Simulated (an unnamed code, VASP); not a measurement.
One calculation of GaAuC2N2, two programs

Contents of INCAR:

```
SYSTEM = GaAuC2N2
ALGO = Fast ; EDIFF = 1E-6
EDIFFG = -0.04 ; ENCUT = 600
GGA = PE ; IBRION = 2
ISIF = 3 ; ISMEAR = 0
LASPH = .True. ; LCHARG = .False.
LREAL = .False. ; LWAVE = .False.
NELM = 60 ; NSW = 90
PREC = Accurate ; SIGMA = 0.1
```

Contents of KPOINTS:

```
k-points
0
Gamma
  6 6 6
  0 0 0
```

Contents of POSCAR:

```
GaAuC2N2
1.0
   -1.5894790016      2.6387826231      5.2167070677
    1.5894790016     -2.6387826231      5.2167070677
    1.5894790016      2.6387826231     -5.2167070677
Ga C Au N
1 2 1 2
Direct
    0.0000000000      0.0000000000      0.0000000000
    0.1998273863      0.1998273863      0.0000000000
    0.8001726137      0.8001726137      0.0000000000
    0.5000000000      0.5000000000      0.0000000000
    0.3118676867      0.3118676867      0.0000000000
    0.6881323133      0.6881323133      0.0000000000
```

Input for the unnamed code:

```yaml
crystal:
  lattice:
    - [-1.5894790016, 2.6387826231, 5.2167070677]
    - [1.5894790016, -2.6387826231, 5.2167070677]
    - [1.5894790016, 2.6387826231, -5.2167070677]
  atoms:
    - { symbol: Ga, position: [0.0, 0.0, 0.0] }
    - { symbol: C, position: [0.1998273863, 0.1998273863, 0.0] }
    - { symbol: C, position: [0.8001726137, 0.8001726137, 0.0] }
    - { symbol: Au, position: [0.5, 0.5, 0.0] }
    - { symbol: "N", position: [0.3118676867, 0.3118676867, 0.0] }
    - { symbol: "N", position: [0.6881323133, 0.6881323133, 0.0] }
basis:
  ecutwfc: 420
kpoints:
  mp_grid: { grid: [6, 6, 6] }
hamiltonian:
  xc: pbe
scf:
  occupations: { method: gaussian, width: 0.1 }
  lower_state_search: "off"
output:
  forces: true
  stress: true
  eigenvalues: true
relax:
  adjacent_minimum: "off"
  f_tol: 0.04
  max_steps: 70
  cell: { stress_tol: 0.4 }
```

Alike in both runs: task relaxation of cell and atoms; functional PBE; k mesh 6 × 6 × 6; occupations gaussian, width 0.1 eV; no spin polarisation.

```csv
,VASP,unnamed code
version,VASP 6.6.1,unnamed code
potentials or method,"VASP PAW PBE potentials, release 64 (Ga_d, C, Au, N)","scalar-relativistic, plane waves, PAW"
plane-wave cutoff (eV),600,420
valence electrons in the cell,42,50
```

|  | VASP | unnamed code | unnamed code less VASP |
| --- | --- | --- | --- |
| gap on the k mesh at the Fermi level, each at its own relaxed structure (eV) | none | none | - |
| relaxed volume (Å³/atom) | 14.50 | 14.60 | +0.095 |
| relaxed length of the cell vector where the two differ most in proportion (Å) | 6.081 | 6.081 | -0.0002 |

A gap of «none» marks a metal or a gap that the smearing closes. VASP's potentials hold 42 valence electrons a cell and the unnamed code's 50, so a difference there can come from the potentials and not from the codes.

The k mesh is coarse, so the values compare programs but aren't converged. Neither program's run includes spin-orbit coupling. Noted on VASP's run: the standard files for N, O and F lose accuracy on very short bonds.

Run times:

- unnamed code: 23 s of wall time on 1 thread of an Intel Xeon Platinum 8488C (Sapphire Rapids), started by `dft run input.yaml --threads 1 --pin off --max-ram 2560MiB --backend cpu --events-out ev --progress --plain --runs-dir out`.

Each time is that of a single run on a shared host, so it is rough. The unnamed code's time covers its whole relaxation, of 4 steps. The unnamed code was a development build.
